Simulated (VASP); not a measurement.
A run of VASP 6.6.1 is set up as follows.

The input INCAR:

```
SYSTEM = ZrTi2B3
PREC = Accurate
ENCUT = 500
EDIFF = 1E-6
ISMEAR = 0
SIGMA = 0.2
LREAL = .FALSE.
LASPH = .TRUE.
NELM = 120
ALGO = Normal
ISIF = 2
LWAVE = .FALSE.
LCHARG = .FALSE.
GGA = PE
NBANDS = 32
GGA_COMPAT = .FALSE.
```

The input KPOINTS:

```
Automatic mesh
0
G
  6 6 2
  0 0 0
```

Contents of POSCAR:

```
ZrTi2B3
1.0
    3.3520013373      0.0000000000      0.0000000000
   -1.6760006686      2.9029183116      0.0000000000
    0.0000000000      0.0000000000      7.7847298137
Zr Ti B
1 2 3
Direct
    0.0000000000      0.0000000000      0.0000000000
    0.6666666667      0.3333333333      0.6572260331
    0.3333333333      0.6666666667      0.3427739669
    0.3333333333      0.6666666667      0.8132301678
    0.6666666667      0.3333333333      0.1867698322
    0.0000000000      0.0000000000      0.5000000000
```

Potentials or basis: VASP PAW PBE potentials, release 64 (Zr_sv, Ti_sv, B).

The run is started by

```console
$ cat potpaw_PBE.64/Zr_sv/POTCAR potpaw_PBE.64/Ti_sv/POTCAR potpaw_PBE.64/B/POTCAR > POTCAR
$ mpirun -np 1 vasp_std > vasp.out
```

Task: Estimate the largest force.

Result: 0.017 eV/Å.

Task: What does it give for the pressure?

Result: 0.4 GPa.

Stress tensor (GPa, compression positive):
```
0.43 0.00 0.00
0.00 0.43 0.00
0.00 0.00 0.20
```

Caveat: the k points lie up to 0.40 Å⁻¹ apart, too coarse for converged energies and pressures of a metal; an odd number of electrons without spin polarisation forces a metal; a magnetic or distorted state may lie lower.

The PBE single point behind this (6 atoms in its input) needed 90 s of wall time on one MPI rank of Intel Xeon 8481C. The host was shared, so the time is rough.
